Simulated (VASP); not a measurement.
Write the native input for VASP 6.6.1 that does the following.

```yaml
Task: single point
Functional: LDA
Potentials_or_basis: VASP PAW LDA potentials, release 64 (Li_sv, S)
Cutoff: 750 eV
k_mesh: 4 × 4 × 4
Occupations: methfessel-paxton, width 0.02 eV
Spin: no spin polarisation
Dipole_correction: no
Further_INCAR_settings: ALGO = Normal; EDIFF = 1e-06; NBANDS = 13
```

The structure of Li2S lies in POSCAR:

```
Li2S
1.0
    0.0000000000      2.8445000000      2.8445000000
    2.8445000000      0.0000000000      2.8445000000
    2.8445000000      2.8445000000      0.0000000000
Li S
2 1
Direct
    0.2500000000      0.2500000000      0.2500000000
    0.7500000000      0.7500000000      0.7500000000
    0.0000000000      0.0000000000      0.0000000000
```

These files were run (other wordings do the same):

INCAR

```
SYSTEM = Li2S
  PREC = Accurate
  ENCUT = 750
  EDIFF = 1E-6
  ISMEAR = 1
  SIGMA = 0.02
  LREAL = .FALSE.
  LASPH = .TRUE.
  NELM = 120
  ALGO = Normal
  ISIF = 2
  LWAVE = .FALSE.
  LCHARG = .FALSE.
  GGA = CA
  NBANDS = 13
  GGA_COMPAT = .FALSE.
```

KPOINTS

```
Automatic mesh
0
G
  4 4 4
  0 0 0
```

Potentials or basis: VASP PAW LDA potentials, release 64 (Li_sv, S).

The run is started by

```console
$ cat potpaw_LDA.64/Li_sv/POTCAR potpaw_LDA.64/S/POTCAR > POTCAR
$ mpirun -np 1 vasp_std > vasp.out
```

It gave:

| Item | Value |
| --- | --- |
| Pressure | -2.7 GPa |
| Band gap on the k mesh | 3.16 eV (least direct gap 4.08 eV) |

Caveat: the k points lie up to 0.48 Å⁻¹ apart.

It took 7.1 s on 1 thread of Intel(R) Xeon(R) Platinum 8259CL CPU @ 2.50GHz (Skylake/Cascade Lake), with other jobs on the host, peak memory 0.16 GiB.
